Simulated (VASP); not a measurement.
# NaH (Immm) in VASP: single point with HSE06

Aim: the single point of NaH with HSE06.

All numbers are computed with VASP 6.6.1; they aren't measurements. Logs are shortened: lines on timing, memory, paths and dates and some standing lists are left out, and cuts for length are marked.

## 1. The cell of the first run

It takes space group Immm (No. 71, orthorhombic). Conventional cell: a = 3.382 Å, b = 3.399 Å, c = 4.795 Å, α = 90.00°, β = 90.00°, γ = 90.00°. Within 3.2 Å of Na (site symmetry mmm) lie 6 H at 2.40 Å. Within 3.2 Å of H (site symmetry mmm) lie 6 Na at 2.40 Å.

## 2. Single point, HSE06 (shear xy strain -0.5%)

Contents of POSCAR:

```
NaH
1.0
   -0.0059937807      2.3975122885      2.3975122885
    2.3975122885     -0.0059937807      2.3975122885
    2.3915185078      2.3915185078      0.0000000000
Na H
1 1
Direct
    0.0000000000      0.0000000000      0.0000000000
    0.5000000000      0.5000000000      0.5000000000
```

Contents of INCAR.step1:

```
SYSTEM = NaH
  ALGO = Normal
  EDIFF = 1E-5
  ENCUT = 520
  GGA = PE
  ISIF = 2
  ISMEAR = 0
  LASPH = .TRUE.
  LCHARG = .FALSE.
  LREAL = .FALSE.
  LWAVE = .TRUE.
  NBANDS = 11
  NELM = 60
  PREC = Accurate
  SIGMA = 0.01
```

Contents of INCAR.step2:

```
SYSTEM = NaH
  ALGO = Normal
  EDIFF = 1E-7
  ENCUT = 520
  GGA = PE
  HFSCREEN = 0.2079
  ISIF = 2
  ISMEAR = 0
  ISTART = 1
  LASPH = .TRUE.
  LCHARG = .FALSE.
  LHFCALC = .TRUE.
  LREAL = .FALSE.
  LWAVE = .FALSE.
  NBANDS = 11
  NELM = 60
  PREC = Accurate
  PRECFOCK = Normal
  SIGMA = 0.01
```

Contents of KPOINTS:

```
k-points
0
G
  6 6 6
  0 0 0
```

Potentials or basis: VASP PAW PBE potentials, release 64 (Na_pv, H).

The run is started by

```bash
$ cat potpaw_PBE.64/Na_pv/POTCAR potpaw_PBE.64/H/POTCAR > POTCAR
$ cp INCAR.step1 INCAR
$ mpirun -np 1 vasp_std > vasp.out
$ cp INCAR.step2 INCAR
$ mpirun -np 1 vasp_std > vasp.out
```

OUTCAR:

```text
SYSTEM = NaH
   EDIFF = 1E-7
   ENCUT = 520
   GGA = PE
   HFSCREEN = 0.2079
   ISIF = 2
   ISMEAR = 0
   ISTART = 1
   LASPH = .TRUE.
   LHFCALC = .TRUE.
   LREAL = .FALSE.
   NELM = 60
   PREC = Accurate
   PRECFOCK = Normal

 ion  position               nearest neighbor table
   1  0.000  0.000  0.000-
   2  0.500  0.500  0.500-

  LATTYP: Found a body centered orthorhombic cell.
 ALAT       =     3.3821179084
 B/A-ratio  =     1.0050125313
 C/A-ratio  =     1.4177579573

  Lattice vectors:

 A1 = (   0.0059937807,  -2.3975122885,  -2.3975122885)
 A2 = (  -0.0059937807,   2.3975122885,  -2.3975122885)
 A3 = (   2.3975122885,  -0.0059937807,   2.3975122885)

Analysis of symmetry for initial positions (statically):
=====================================================================
 Subroutine PRICEL returns:
 Original cell was already a primitive cell.

 Routine SETGRP: Setting up the symmetry group for a
 body centered orthorhombic supercell.

 Subroutine GETGRP returns: Found  8 space group operations
 (whereof  8 operations were pure point group operations)
 out of a pool of  8 trial point group operations.

The static configuration has the point symmetry D_2h.

Analysis of symmetry for dynamics (positions and initial velocities):
=====================================================================
 Subroutine PRICEL returns:
 Original cell was already a primitive cell.

 Routine SETGRP: Setting up the symmetry group for a
 body centered orthorhombic supercell.

 Subroutine GETGRP returns: Found  8 space group operations
 (whereof  8 operations were pure point group operations)
 out of a pool of  8 trial point group operations.

The dynamic configuration has the point symmetry D_2h.

 Subroutine INISYM returns: Found  8 space group operations
 (whereof  8 operations are pure point group operations),
 and found     1 'primitive' translations

----------------------------------------------------------------------------------------

                                     Primitive cell

  volume of cell :      27.5619

  direct lattice vectors                    reciprocal lattice vectors
    -0.005993781  2.397512289  2.397512289    -0.208029431  0.208029431  0.208549505
     2.397512289 -0.005993781  2.397512289     0.208029431 -0.208029431  0.208549505
     2.391518508  2.391518508  0.000000000     0.209072185  0.209072185 -0.208549505

  length of vectors
     3.390599692  3.390599692  3.382117908     0.360618059  0.360618059  0.361822129

  position of ions in fractional coordinates (direct lattice)
     0.000000000  0.000000000  0.000000000
     0.500000000  0.500000000  0.500000000

  ion indices of the primitive-cell ions
   primitive index   ion index
                 1           1
                 2           2

----------------------------------------------------------------------------------------

 KPOINTS: k-points

Automatic generation of k-mesh.
 Grid dimensions read from file:
 generate k-points for:    6    6    6

 Generating k-lattice:

  Cartesian coordinates                     Fractional coordinates (reciprocal lattice)
    -0.034671572  0.034671572  0.034758251     0.166666667  0.000000000  0.000000000
     0.034671572 -0.034671572  0.034758251     0.000000000  0.166666667  0.000000000
     0.034845364  0.034845364 -0.034758251     0.000000000  0.000000000  0.166666667

  Length of vectors
     0.060103010  0.060103010  0.060303688

  Shift w.r.t. Gamma in fractional coordinates (k-lattice)
     0.000000000  0.000000000  0.000000000

 Subroutine IBZKPT returns following result:
 ===========================================

 Found     46 irreducible k-points:

 Following reciprocal coordinates:
            Coordinates               Weight
  0.000000  0.000000  0.000000      1.000000
  0.166667 -0.000000  0.000000      4.000000
  0.333333  0.000000  0.000000      4.000000
  0.500000  0.000000  0.000000      2.000000
  0.166667  0.166667  0.000000      2.000000
  0.333333  0.166667  0.000000      4.000000
[... 16 lines left out ...]
 -0.166667  0.333333  0.166667      4.000000
  0.500000  0.500000  0.166667      4.000000
 [... further k-points ...]
   k-points           NKPTS =     46   k-points in BZ     NKDIM =    216   number of bands    NBANDS=     11
   number of dos      NEDOS =    301   number of ions     NIONS =      2
   total plane-waves  NPLWV =  21952
   dimension x,y,z NGX =    28 NGY =   28 NGZ =   28
   dimension x,y,z NGXF=    56 NGYF=   56 NGZF=   56
   ions per type =               1   1
   NGX,Y,Z   is equivalent  to a cutoff of  13.73, 13.73, 13.76 a.u.
   NGXF,Y,Z  is equivalent  to a cutoff of  27.46, 27.46, 27.53 a.u.
 SYSTEM =  NaH
   PREC   = accura    normal or accurate (medium, high low for compatibility)
   ISTART =      1    job   : 0-new  1-cont  2-samecut
   ICHARG =      0    charge: 1-file 2-atom 10-const
   ISPIN  =      1    spin polarized calculation?
   LNONCOLLINEAR =      F non collinear calculations
   LSORBIT =      F    spin-orbit coupling
   LASPH  =      T    aspherical Exc in radial PAW
   ENCUT  =  520.0 eV  38.22 Ry    6.18 a.u.   6.30  6.30  6.29*2*pi/ulx,y,z
   NELM   =     60;   NELMIN=  2; NELMDL=  0     # of ELM steps
   EDIFF  = 0.1E-06   stopping-criterion for ELM
   LREAL  =      F    real-space projection
   EDIFFG = 0.1E-05   stopping-criterion for IOM
   NSW    =      0    number of steps for IOM
   IBRION =     -1    ionic relax: 0-MD 1-quasi-New 2-CG
   NFREE  =      0    steps in history (QN), initial steepest desc. (CG)
   ISIF   =      2    stress and relaxation
   ISYM   =      3    0-nonsym 1-usesym 2-fastsym
   POTIM  = 0.5000    time-step for ionic-motion
   TEBEG  =    0.0;   TEEND  =   0.0 temperature during run
   PSTRESS=    0.0 pullay stress
   NELECT =       8.0000    total number of electrons
   NUPDOWN=      -1.0000    fix difference up-down
   EMIN   =  10.00;   EMAX   =-10.00  energy-range for DOS
   EFERMI =   0.00;   METHOD = LEGACY
   ISMEAR =     0;   SIGMA  =   0.01  broadening in eV -4-tet -1-fermi 0-gaus
   EFERMI_NEDOS =   21; number of points for ismear=-14 and -15
   IALGO  =     38    algorithm
   IMIX   =      1    mixing-type and parameters
     AMIX     =   0.40;   BMIX     =  1.00
     AMIX_MAG =   1.60;   BMIX_MAG =  1.00
  volume/ion in A,a.u.               =      13.78        93.00
  Fermi-wavevector in a.u.,A,eV,Ry     =   1.083931  2.048332 15.985566  1.174906
  Thomas-Fermi vector in A             =   2.220009
   LORBIT       =      0    0 simple, 1 ext, 2 COOP (PROOUT), +10 PAW based schemes
   GGA     = PE    functional components
   LHFCALC =     T    Hartree Fock is set to
   PRECFOCK=normal    Normal, Fast or Accurate (Low or Medium for compatibility)
   ENCUT4O =  -1.0   cutoff for four orbital integrals eV
   NKREDX  =     1    reduce k-point grid by
   NKREDY  =     1    reduce k-point grid by
   NKREDZ  =     1    reduce k-point grid by
   AEXX    =    0.2500 exact exchange contribution
   HFSCREEN=    0.2079 screening length (either q_TF or 0.3 A-1)
   HFSCREENC=   0.2079 screening length for correlation (either q_TF or 0.3 A-1)
   ENCUTFOCK=  -1.0 apply spherical cutoff to Coloumb kernel
   IVDW    =     0    specifies the selected vdW correction
   LEPSILON=     F    determine dielectric tensor
   LRPA    =     F    only Hartree local field effects (RPA)
 non-spin polarized calculation
 Gauss-broadening in eV      SIGMA  =   0.01
  energy-cutoff  :      520.00
  volume of cell :       27.56
 maximum number of plane-waves:       754
 NGX is ok and might be reduce to    28

 number of electron       7.9999992 magnetization

 Free energy of the ion-electron system (eV)
  ---------------------------------------------------
  ext. energy  EPLUGINS =         0.00000000
  ---------------------------------------------------
  free energy    TOTEN  =        -5.76269406 eV

  energy without entropy =       -5.76269406  energy(sigma->0) =       -5.76269406

 E-fermi :  -1.7813     XC(G=0):  -6.5784

 val. band max:       -1.8299968067   @ k =  -0.3333   0.1667   0.5000
 cond. band min:       3.0476776594   @ k =   0.5000   0.0000   0.0000
 fundamental gap:      4.8776744661
 Fermi energy:        -1.7813499130

 k-point     1 :       0.0000    0.0000    0.0000
  band No.  band energies     occupation
      1     -26.1342      2.00000
      2     -26.1338      2.00000
      3     -26.1335      2.00000
      4      -5.8058      2.00000
      5      10.4054      0.00000
      6      15.3346      0.00000
      7      15.3958      0.00000
      8      15.4561      0.00000
      9      16.3962      0.00000
     10      16.4507      0.00000
     11      16.5178      0.00000

 k-point     2 :       0.1667   -0.0000    0.0000
  band No.  band energies     occupation
      1     -26.1578      2.00000
      2     -26.1369      2.00000
      3     -26.1364      2.00000
      4      -5.2720      2.00000
      5       8.6003      0.00000
      6      12.0937      0.00000
      7      14.3041      0.00000
      8      14.3739      0.00000
      9      17.6045      0.00000
     10      17.6645      0.00000
     11      17.9210      0.00000

 k-point     3 :       0.3333    0.0000    0.0000
  band No.  band energies     occupation
      1     -26.2056      2.00000
      2     -26.1424      2.00000
      3     -26.1417      2.00000
      4      -3.8617      2.00000
      5       4.9901      0.00000
      6      10.8668      0.00000
      7      13.4437      0.00000
      8      13.5000      0.00000
      9      16.8302      0.00000
     10      16.8674      0.00000
     11      19.0733      0.00000
[... 267 lines left out ...]
 k-point    23 :      -0.1667    0.3333    0.1667
  band No.  band energies     occupation
      1     -26.2016      2.00000
      2     -26.1690      2.00000
      3     -26.1533      2.00000
      4      -2.8633      2.00000
      5       5.2059      0.00000
      6       7.2310      0.00000
      7      10.3859      0.00000
      8      15.4218      0.00000
      9      15.5045      0.00000
     10      17.9570      0.00000
     11      22.0362      0.00000

 k-point    24 :       0.5000    0.5000    0.1667
  band No.  band energies     occupation
      1     -26.2088      2.00000
      2     -26.1718      2.00000
      3     -26.1600      2.00000
      4      -2.2495      2.00000
      5       4.5379      0.00000
      6       7.3407      0.00000
      7      10.7077      0.00000
      8      11.4117      0.00000
      9      14.9291      0.00000
     10      21.8152      0.00000
     11      22.5527      0.00000

 [... further k-points ...]

------------------------ aborting loop because EDIFF is reached ----------------------------------------

  FORCE on cell =-STRESS in cart. coord.  units (eV):
  Direction    XX          YY          ZZ          XY          YZ          ZX
  --------------------------------------------------------------------------------------
  -------------------------------------------------------------------------------------
  Total        0.0306468      0.0306468      0.0305638      0.0202458      0.0000000      0.0000000
  in kB        1.7814997      1.7814997      1.7766762      1.1768881      0.0000000      0.0000000
  external PRESSURE =       1.7798919 kB  Pullay stress =       0.0000000 kB

 VOLUME and BASIS-vectors are now :
 -----------------------------------------------------------------------------
  energy-cutoff  :      520.00
  volume of cell :       27.56
      direct lattice vectors                 reciprocal lattice vectors
    -0.005993781  2.397512289  2.397512289    -0.208029431  0.208029431  0.208549505
     2.397512289 -0.005993781  2.397512289     0.208029431 -0.208029431  0.208549505
     2.391518508  2.391518508  0.000000000     0.209072185  0.209072185 -0.208549505

 POSITION                                       TOTAL-FORCE (eV/Angst)
 -----------------------------------------------------------------------------------
      0.00000      0.00000      0.00000         0.000000      0.000000      0.000000
      2.39152      2.39152      2.39751        -0.000000     -0.000000     -0.000000
 -----------------------------------------------------------------------------------
    total drift:                                0.000000     -0.000000     -0.000001

  FREE ENERGIE OF THE ION-ELECTRON SYSTEM (eV)
  ---------------------------------------------------
  free  energy   TOTEN  =        -5.7626940605 eV

  energy  without entropy=       -5.7626940605  energy(sigma->0) =       -5.76269406
```

Wall time 13 min (1 thread of Intel Xeon Platinum 8488C (Sapphire Rapids), shared host); peak memory 0.26 GiB.

Results:

```
Free energy            : -5.7627 eV
Pressure               : 0.2 GPa
Band gap on the k mesh : 4.88 eV (least direct gap 5.81 eV)
```

Stress tensor (GPa, compression positive):
```
0.18 0.12 0.00
0.12 0.18 0.00
0.00 0.00 0.18
```

Levels at points of the mesh, in eV from the valence-band top:
```
           k point  band 1  band 2  band 3  band 4  band 5  band 6  band 7  band 8  band 9
(0.00, 0.00, 0.00)  -24.30  -24.30  -24.30   -3.98   12.24   17.16   17.23   17.29   18.23
(0.50, 0.00, 0.00)  -24.40  -24.32  -24.31   -0.93    4.88   12.39   14.99   15.04   18.15
(0.50, 0.50, 0.00)  -24.39  -24.34  -24.34   -0.14    5.76   11.40   12.12   12.25   13.55
(0.00, 0.00, 0.50)  -24.40  -24.32  -24.31   -0.90    4.91   12.36   14.94   14.99   18.09
(0.50, 0.00, 0.50)  -24.39  -24.34  -24.34   -0.14    5.76   11.40   12.18   12.18   13.55
```

Caveat: the cell differs from its parent crystal (shear xy strain -0.5%); the structure was generated, so it needn't be the stable form of NaH; the PAW data sets were made with another functional, which shifts forces and pressure a little. A k mesh can miss the band edges.
